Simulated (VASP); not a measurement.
HgTe, 2 atoms in the cell. The structure is cubic, space group F-43m (No. 216). Conventional cell: a = 6.517 Å, b = 6.517 Å, c = 6.517 Å, α = 90.00°, β = 90.00°, γ = 90.00°. Hg (site symmetry -43m) has 4 Te at 2.82 Å within 3.7 Å. Te (site symmetry -43m) has 4 Hg at 2.82 Å within 3.7 Å. 

```yaml
Program: VASP 6.6.1
Task: single point
Functional: PBE
Potentials_or_basis: VASP PAW PBE potentials, release 64 (Hg, Te)
Cutoff: 500 eV
k_mesh: 12 × 12 × 12
Occupations: gaussian, width 0.1 eV
Spin: non-collinear spin, zero start, spin-orbit coupling
Starting_moments: "[[0.0, 0.0, 0.0], [0.0, 0.0, 0.0]] μB"
Dipole_correction: no
Further_INCAR_settings: ALGO = Normal; EDIFF = 1e-06; NBANDS = 30
```

Potentials or basis: VASP PAW PBE potentials, release 64 (Hg, Te).

The run is started by

```sh
$ cat potpaw_PBE.64/Hg/POTCAR potpaw_PBE.64/Te/POTCAR > POTCAR
$ mpirun -np 1 vasp_ncl > vasp.out
```

Hardware: 1 thread of Oxide Virtual Turin-like Processor (shared host).

Q: How long does it take, and how much memory?

A: Wall time 11 min on 1 thread of Oxide Virtual Turin-like Processor, with other jobs on the host, peak memory 0.57 GiB. Counts: scf iterations 13, k points 116.
